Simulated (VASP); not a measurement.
# BiTe (R-3m) in VASP: further runs

The runs below take BiTe through single point, with PBE.

Everything below comes from runs of VASP 6.6.1. Logs are shortened: lines on timing, memory, paths and dates and some standing lists are left out, and cuts for length are marked.

## Step 1: The cell of the first run

Symmetry: R-3m, No. 166, trigonal system. The conventional cell has a = 4.845 Å, b = 4.845 Å, c = 10.474 Å, α = 90.00°, β = 90.00°, γ = 120.00°. Within 4.3 Å of Bi (site symmetry -3m) lie 6 Te at 3.30 Å. Within 4.3 Å of Te (site symmetry -3m) lie 6 Bi at 3.30 Å.

## Step 2: Single point, PBE (strain +0.0525 x Voigt [0, 0, 1, 0, 0, 0])

The input, INCAR:

```
SYSTEM = BiTe
ALGO = Normal ; EDIFF = 1E-6
ENCUT = 520 ; GGA = PE
ISIF = 2 ; ISMEAR = 0
LASPH = .True. ; LCHARG = .False.
LREAL = .False. ; LWAVE = .False.
NBANDS = 18 ; NELM = 60
PREC = Accurate ; SIGMA = 0.15
```

The input, KPOINTS:

```
k-points
0
Gamma
  12 12 12
  0 0 0
```

The input, POSCAR:

```
BiTe
1.0
    2.4227077728      1.3987509848      3.4914497821
   -2.4227077728      1.3987509848      3.4914497821
    0.0000000000     -2.7975019696      3.4914497821
Bi Te
1 1
Direct
    0.5000000000      0.5000000000      0.5000000000
    0.0000000000      0.0000000000      0.0000000000
```

Potentials or basis: VASP PAW PBE potentials, release 64 (Bi_d, Te).

Run with:

```console
$ cat potpaw_PBE.64/Bi_d/POTCAR potpaw_PBE.64/Te/POTCAR > POTCAR
$ mpirun -np 1 vasp_std > vasp.out
```

OUTCAR:

```text
SYSTEM = BiTe
   EDIFF = 1E-6
   ENCUT = 520
   GGA = PE
   ISIF = 2
   ISMEAR = 0
   LASPH = .True.
   LREAL = .False.
   NELM = 60
   PREC = Accurate

 ion  position               nearest neighbor table
   1  0.500  0.500  0.500-   2 3.30   2 3.30   2 3.30   2 3.30   2 3.30   2 3.30
   2  0.000  0.000  0.000-   1 3.30   1 3.30   1 3.30   1 3.30   1 3.30   1 3.30

  LATTYP: Found a trigonal (rhomboedric) cell.
 ALAT       =     4.4739511453
 COS(alpha) =     0.4135248889

  Lattice vectors:

 A1 = (   2.4227077728,   1.3987509848,   3.4914497821)
 A2 = (  -2.4227077728,   1.3987509848,   3.4914497821)
 A3 = (   0.0000000000,  -2.7975019696,   3.4914497821)

Analysis of symmetry for initial positions (statically):
=====================================================================
 Subroutine PRICEL returns:
 Original cell was already a primitive cell.

 Routine SETGRP: Setting up the symmetry group for a
 trigonal (rhombohedral) supercell.

 Subroutine GETGRP returns: Found 12 space group operations
 (whereof 12 operations were pure point group operations)
 out of a pool of 12 trial point group operations.

The static configuration has the point symmetry D_3d.

Analysis of symmetry for dynamics (positions and initial velocities):
=====================================================================
 Subroutine PRICEL returns:
 Original cell was already a primitive cell.

 Routine SETGRP: Setting up the symmetry group for a
 trigonal (rhombohedral) supercell.

 Subroutine GETGRP returns: Found 12 space group operations
 (whereof 12 operations were pure point group operations)
 out of a pool of 12 trial point group operations.

The dynamic configuration has the point symmetry D_3d.

 Subroutine INISYM returns: Found 12 space group operations
 (whereof 12 operations are pure point group operations),
 and found     1 'primitive' translations

----------------------------------------------------------------------------------------

                                     Primitive cell

  volume of cell :      70.9902

  direct lattice vectors                    reciprocal lattice vectors
     2.422707773  1.398750985  3.491449782     0.206380648  0.119153923  0.095471324
    -2.422707773  1.398750985  3.491449782    -0.206380648  0.119153923  0.095471324
     0.000000000 -2.797501970  3.491449782     0.000000000 -0.238307845  0.095471324

  length of vectors
[... 81 lines left out ...]
   NELM   =     60;   NELMIN=  2; NELMDL= -5     # of ELM steps
   EDIFF  = 0.1E-05   stopping-criterion for ELM
   LREAL  =      F    real-space projection
   EDIFFG = 0.1E-04   stopping-criterion for IOM
   NSW    =      0    number of steps for IOM
   IBRION =     -1    ionic relax: 0-MD 1-quasi-New 2-CG
   NFREE  =      0    steps in history (QN), initial steepest desc. (CG)
   ISIF   =      2    stress and relaxation
   ISYM   =      2    0-nonsym 1-usesym 2-fastsym
   POTIM  = 0.5000    time-step for ionic-motion
   TEBEG  =    0.0;   TEEND  =   0.0 temperature during run
   PSTRESS=    0.0 pullay stress
   NELECT =      21.0000    total number of electrons
   NUPDOWN=      -1.0000    fix difference up-down
   EMIN   =  10.00;   EMAX   =-10.00  energy-range for DOS
   EFERMI =   0.00;   METHOD = LEGACY
   ISMEAR =     0;   SIGMA  =   0.15  broadening in eV -4-tet -1-fermi 0-gaus
   EFERMI_NEDOS =   21; number of points for ismear=-14 and -15
   IALGO  =     38    algorithm
   IMIX   =      4    mixing-type and parameters
     AMIX     =   0.40;   BMIX     =  1.00
     AMIX_MAG =   1.60;   BMIX_MAG =  1.00
  volume/ion in A,a.u.               =      35.50       239.53
  Fermi-wavevector in a.u.,A,eV,Ry     =   1.090808  2.061329 16.189065  1.189863
  Thomas-Fermi vector in A             =   2.227040
   LORBIT       =      0    0 simple, 1 ext, 2 COOP (PROOUT), +10 PAW based schemes
   GGA     = PE    functional components
   LHFCALC =     F    Hartree Fock is set to
   AEXX    =    0.0000 exact exchange contribution
   IVDW    =     0    specifies the selected vdW correction
   LEPSILON=     F    determine dielectric tensor
   LRPA    =     F    only Hartree local field effects (RPA)
 non-spin polarized calculation
 Gauss-broadening in eV      SIGMA  =   0.15
  energy-cutoff  :      520.00
  volume of cell :       70.99
 maximum number of plane-waves:      1926
 NGX is ok and might be reduce to    36

 number of electron      21.0000002 magnetization

 Free energy of the ion-electron system (eV)
  ---------------------------------------------------
  ext. energy  EPLUGINS =         0.00000000
  ---------------------------------------------------
  free energy    TOTEN  =        -7.16808642 eV

  energy without entropy =       -7.14865405  energy(sigma->0) =       -7.15837023

 E-fermi :   6.0948     XC(G=0):  -9.2375

 val. band max:        6.0919168841   @ k =  -0.3333   0.4167   0.1667
 cond. band min:       6.0972436908   @ k =  -0.0833   0.5000   0.0833
 fundamental gap:      0.0053268067
 Fermi energy:         6.0947803780

 k-point     1 :       0.0000    0.0000    0.0000
  band No.  band energies     occupation
      1     -17.1034      2.00000
      2     -17.1034      2.00000
      3     -17.0947      2.00000
      4     -17.0947      2.00000
      5     -17.0869      2.00000
      6      -7.0968      2.00000
[... 481 lines left out ...]
      5     -17.0831      2.00000
      6      -5.3063      2.00000
[... 10 lines left out ...]
     17      15.0534      0.00000
     18      15.7223      0.00000

 [... further k-points ...]

------------------------ aborting loop because EDIFF is reached ----------------------------------------

  FORCE on cell =-STRESS in cart. coord.  units (eV):
  Direction    XX          YY          ZZ          XY          YZ          ZX
  --------------------------------------------------------------------------------------
  -------------------------------------------------------------------------------------
  Total       -0.8493150     -0.8493150     -0.7764907      0.0000000      0.0000000      0.0000000
  in kB      -19.1681804    -19.1681804    -17.5246101      0.0000000      0.0000000      0.0000000
  external PRESSURE =     -18.6203236 kB  Pullay stress =       0.0000000 kB

 VOLUME and BASIS-vectors are now :
 -----------------------------------------------------------------------------
  energy-cutoff  :      520.00
  volume of cell :       70.99
      direct lattice vectors                 reciprocal lattice vectors
     2.422707773  1.398750985  3.491449782     0.206380648  0.119153923  0.095471324
    -2.422707773  1.398750985  3.491449782    -0.206380648  0.119153923  0.095471324
     0.000000000 -2.797501970  3.491449782     0.000000000 -0.238307845  0.095471324

 POSITION                                       TOTAL-FORCE (eV/Angst)
 -----------------------------------------------------------------------------------
      0.00000      0.00000      5.23717         0.000000     -0.000000     -0.000000
      0.00000      0.00000      0.00000        -0.000000      0.000000      0.000000
 -----------------------------------------------------------------------------------
    total drift:                               -0.000000     -0.000000      0.000000

  FREE ENERGIE OF THE ION-ELECTRON SYSTEM (eV)
  ---------------------------------------------------
  free  energy   TOTEN  =        -7.1680864216 eV

  energy  without entropy=       -7.1486540478  energy(sigma->0) =       -7.15837023
```

Run time: 97 s. Hardware: 1 thread of Intel Xeon 6975P-C (Granite Rapids), shared host; peak memory 0.38 GiB.

What came out:

```yaml
Free_energy: -7.1681 eV
Pressure: -1.9 GPa
Band_gap_on_the_k_mesh: zero (an odd number of electrons rules out a gap without spin polarisation)
```

Levels at points of the mesh, in eV from the Fermi level:
```csv
k point,band 8,band 9,band 10,band 11,band 12,band 13
"(0.00, 0.00, 0.00)",-2.71,-2.71,-1.78,1.80,2.24,2.24
"(0.50, 0.00, 0.00)",-1.82,-1.77,-1.25,-0.88,-0.58,0.02
"(0.50, 0.50, 0.00)",-5.32,-4.14,-3.36,2.48,3.04,3.40
"(0.50, 0.50, 0.50)",-2.14,-2.14,-2.03,-1.31,-1.01,-1.01
```

Caveat: the cell differs from its parent crystal (strain +0.0525 x Voigt [0, 0, 1, 0, 0, 0]); spin-orbit coupling is left out, which moves the levels of the heavy elements; an odd number of electrons without spin polarisation forces a metal; a magnetic or distorted state may lie lower.

## Step 3: Single point, PBE (strain +0.0600 x Voigt [0, 0, 1, 0, 0, 0])

The input, INCAR:

```
SYSTEM = BiTe
PREC = Accurate ; ENCUT = 520
EDIFF = 1E-6 ; ISMEAR = 0
SIGMA = 0.15 ; LREAL = .False.
LASPH = .True. ; NELM = 80
ALGO = Normal ; ISIF = 2
LWAVE = .False. ; LCHARG = .False.
GGA = PE ; NBANDS = 18
```

The input, KPOINTS:

```
regular mesh
0
Gamma
  12 12 12
  0 0 0
```

The input, POSCAR:

```
BiTe
1.0
    2.4227077728      1.3987509848      3.5163294718
   -2.4227077728      1.3987509848      3.5163294718
    0.0000000000     -2.7975019696      3.5163294718
Bi Te
1 1
Direct
    0.5000000000      0.5000000000      0.5000000000
    0.0000000000      0.0000000000      0.0000000000
```

Potentials or basis: VASP PAW PBE potentials, release 64 (Bi_d, Te).

Run with:

```console
$ cat potpaw_PBE.64/Bi_d/POTCAR potpaw_PBE.64/Te/POTCAR > POTCAR
$ mpirun -np 1 vasp_std > vasp.out
```

OUTCAR:

```text
SYSTEM = BiTe
   PREC = Accurate
   ENCUT = 520
   EDIFF = 1E-6
   ISMEAR = 0
   LREAL = .False.
   LASPH = .True.
   NELM = 80
   ISIF = 2
   GGA = PE

 ion  position               nearest neighbor table
   1  0.500  0.500  0.500-   2 3.30   2 3.30   2 3.30   2 3.30   2 3.30   2 3.30
   2  0.000  0.000  0.000-   1 3.30   1 3.30   1 3.30   1 3.30   1 3.30   1 3.30

  LATTYP: Found a trigonal (rhomboedric) cell.
 ALAT       =     4.4933940651
 COS(alpha) =     0.4185892649

  Lattice vectors:

 A1 = (   2.4227077728,   1.3987509848,   3.5163294718)
 A2 = (  -2.4227077728,   1.3987509848,   3.5163294718)
 A3 = (   0.0000000000,  -2.7975019696,   3.5163294718)

Analysis of symmetry for initial positions (statically):
=====================================================================
 Subroutine PRICEL returns:
 Original cell was already a primitive cell.

 Routine SETGRP: Setting up the symmetry group for a
 trigonal (rhombohedral) supercell.

 Subroutine GETGRP returns: Found 12 space group operations
 (whereof 12 operations were pure point group operations)
 out of a pool of 12 trial point group operations.

The static configuration has the point symmetry D_3d.
[... 160 lines left out ...]
  energy without entropy =       -7.14278099  energy(sigma->0) =       -7.15260541

 E-fermi :   6.0130     XC(G=0):  -9.2049

 val. band max:        6.0061604470   @ k =  -0.3333   0.0833   0.0000
 cond. band min:       6.0171906628   @ k =  -0.2500   0.0833   0.0833
 fundamental gap:      0.0110302157
 Fermi energy:         6.0130052696

 k-point     1 :       0.0000    0.0000    0.0000
  band No.  band energies     occupation
      1     -17.1780      2.00000
      2     -17.1780      2.00000
      3     -17.1697      2.00000
      4     -17.1697      2.00000
      5     -17.1627      2.00000
      6      -7.1355      2.00000
[... 481 lines left out ...]
      5     -17.1589      2.00000
      6      -5.3609      2.00000
[... 10 lines left out ...]
     17      14.9676      0.00000
     18      15.6582      0.00000

 [... further k-points ...]

------------------------ aborting loop because EDIFF is reached ----------------------------------------

  FORCE on cell =-STRESS in cart. coord.  units (eV):
  Direction    XX          YY          ZZ          XY          YZ          ZX
  --------------------------------------------------------------------------------------
  -------------------------------------------------------------------------------------
  Total       -0.9657379     -0.9657379     -0.8629759      0.0000000      0.0000000      0.0000000
  in kB      -21.6415127    -21.6415127    -19.3386887      0.0000000      0.0000000      0.0000000
  external PRESSURE =     -20.8739047 kB  Pullay stress =       0.0000000 kB

 VOLUME and BASIS-vectors are now :
 -----------------------------------------------------------------------------
  energy-cutoff  :      520.00
  volume of cell :       71.50
      direct lattice vectors                 reciprocal lattice vectors
     2.422707773  1.398750985  3.516329472     0.206380648  0.119153923  0.094795819
    -2.422707773  1.398750985  3.516329472    -0.206380648  0.119153923  0.094795819
     0.000000000 -2.797501970  3.516329472     0.000000000 -0.238307845  0.094795819

 POSITION                                       TOTAL-FORCE (eV/Angst)
 -----------------------------------------------------------------------------------
      0.00000      0.00000      5.27449        -0.000000      0.000000     -0.000000
      0.00000      0.00000      0.00000         0.000000     -0.000000      0.000000
 -----------------------------------------------------------------------------------
    total drift:                               -0.000000     -0.000000      0.000000

  FREE ENERGIE OF THE ION-ELECTRON SYSTEM (eV)
  ---------------------------------------------------
  free  energy   TOTEN  =        -7.1624298287 eV

  energy  without entropy=       -7.1427809945  energy(sigma->0) =       -7.15260541
```

OSZICAR:

```text
N       E                     dE             d eps       ncg     rms          rms(c)
DAV:   1     0.156606671916E+03    0.15661E+03   -0.98753E+03  6812   0.111E+03
DAV:   2     0.487047949634E+01   -0.15174E+03   -0.14782E+03  7294   0.300E+02
DAV:   3    -0.685646137034E+01   -0.11727E+02   -0.11612E+02  8252   0.881E+01
DAV:   4    -0.719235106318E+01   -0.33589E+00   -0.33530E+00  8658   0.159E+01
DAV:   5    -0.720472899820E+01   -0.12378E-01   -0.12377E-01  9172   0.284E+00    0.555E+00
DAV:   6    -0.715766257593E+01    0.47066E-01   -0.16612E-01  9642   0.230E+00    0.341E+00
DAV:   7    -0.716189671948E+01   -0.42341E-02   -0.29828E-02  7698   0.839E-01    0.830E-01
DAV:   8    -0.716227586554E+01   -0.37915E-03   -0.35363E-03  7966   0.402E-01    0.137E-01
DAV:   9    -0.716242502210E+01   -0.14916E-03   -0.47421E-04  8034   0.133E-01    0.546E-02
DAV:  10    -0.716242739494E+01   -0.23728E-05   -0.23051E-05  8786   0.290E-02    0.383E-02
DAV:  11    -0.716243094754E+01   -0.35526E-05   -0.27037E-05  7632   0.390E-02    0.601E-03
DAV:  12    -0.716242984582E+01    0.11017E-05   -0.49901E-06  7638   0.178E-02    0.260E-03
DAV:  13    -0.716242982871E+01    0.17108E-07   -0.40637E-07  3934   0.502E-03
   1 F= -.71624298E+01 E0= -.71526054E+01  d E =-.196488E-01
```

stdout:

```text
POSCAR found type information on POSCAR BiTe
 POSCAR found :  2 types and       2 ions
 scaLAPACK will be used
 LDA part: xc-table for (Slater+PW92), standard interpolation
 POSCAR, INCAR and KPOINTS ok, starting setup
 FFT: planning ... GRIDC
 FFT: planning ... GRID_SOFT
 FFT: planning ... GRID
 WAVECAR not read
 entering main loop
```

It took 91 s on 1 thread of Intel Xeon 6975P-C (Granite Rapids), shared host; peak memory 0.38 GiB.

What came out:

* Free energy: -7.1624 eV
* Pressure: -2.1 GPa
* Band gap on the k mesh: zero (an odd number of electrons rules out a gap without spin polarisation)

Caveat: the cell differs from its parent crystal (strain +0.0600 x Voigt [0, 0, 1, 0, 0, 0]); spin-orbit coupling is left out, which moves the levels of the heavy elements; an odd number of electrons without spin polarisation forces a metal; a magnetic or distorted state may lie lower.
